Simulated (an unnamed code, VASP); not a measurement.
**C in VASP and in the unnamed code**

```
C
1.0
     1.22243    0.70577    3.31958
    -1.22243    0.70577    3.31958
     0.00000   -1.41154    3.31958
C
2
Direct
  0.83338 0.83338 0.83338
  0.16662 0.16662 0.16662
```

Change from the starting cell: z stretched by -0.5 %, x and y held, PAW files.

Alike in both runs: task relaxation of the atoms; functional LDA; k mesh 12 × 12 × 12; no spin polarisation.

```csv
,VASP,unnamed code
version,VASP 6.6.1,unnamed code
potentials or method,"VASP PAW LDA potentials, release 64 (C)","PAW with the unnamed code's default frozen-core files, scalar-relativistic"
plane-wave cutoff (eV),520,420
occupations,"gaussian, width 0.01 eV",fixed
valence electrons in the cell,8,8
```

|  | VASP | unnamed code | unnamed code less VASP |
| --- | --- | --- | --- |
| gap on the k mesh at the Fermi level, each at its own relaxed structure (eV) | 0.71 | 0.71 | -0.002 |

LDA's correlation is that of Perdew and Zunger in VASP and of Perdew and Wang (1992) in the unnamed code.

Run times:

- unnamed code: 2.2 s of wall time on 1 thread of an Intel Xeon 6975P-C (Granite Rapids), started by `dft run input.yaml --threads 1 --pin off --max-ram 3072MiB --backend cpu --events-out ev --progress --plain --runs-dir out`.

Each time is that of a single run on a host shared with other jobs, which can slow it. The unnamed code's time covers its whole relaxation, of 3 steps. The unnamed code was a development build. These times show the scale of the cost.
